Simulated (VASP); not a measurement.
A run of VASP 6.6.1:

Contents of INCAR:

```
SYSTEM = Be
  ALGO = Normal
  EDIFF = 1E-6
  ENCUT = 600
  GGA = PE
  GGA_COMPAT = .False.
  ISIF = 2
  ISMEAR = -1
  LASPH = .True.
  LCHARG = .True.
  LELF = .True.
  LREAL = .False.
  LVHAR = .True.
  LWAVE = .False.
  NBANDS = 12
  NELM = 120
  PREC = Accurate
  SIGMA = 0.05
```

KPOINTS

```
k-points
0
Gamma
  9 9 14
  0 0 0
```

File POSCAR:

```
Be
1.0
    3.7468140000      0.0000000000      0.0000000000
    0.0000000000      3.7468140000      0.0000000000
    0.0000000000      0.0000000000      2.2356544000
Be
4
Direct
    0.2974080000      0.2974080000      0.0000000000
    0.7025920000      0.7025920000      0.0000000000
    0.2025920000      0.7974080000      0.5000000000
    0.7974080000      0.2025920000      0.5000000000
```

Potentials or basis: VASP PAW PBE potentials, release 64 (Be).

Run with:

```bash
$ cat potpaw_PBE.64/Be/POTCAR > POTCAR
$ mpirun -np 1 vasp_std > vasp.out
```

Hardware: 1 thread of AMD EPYC 7R43 64-Core Processor (Zen 3), on a shared host.

**Question.** How long does it take, and how much memory?

**Answer.** Run time: 38 s on 1 thread of AMD EPYC 7R43 64-Core Processor (Zen 3) (shared host), peak memory 0.13 GiB. Counts: scf iterations 9, k points 120.
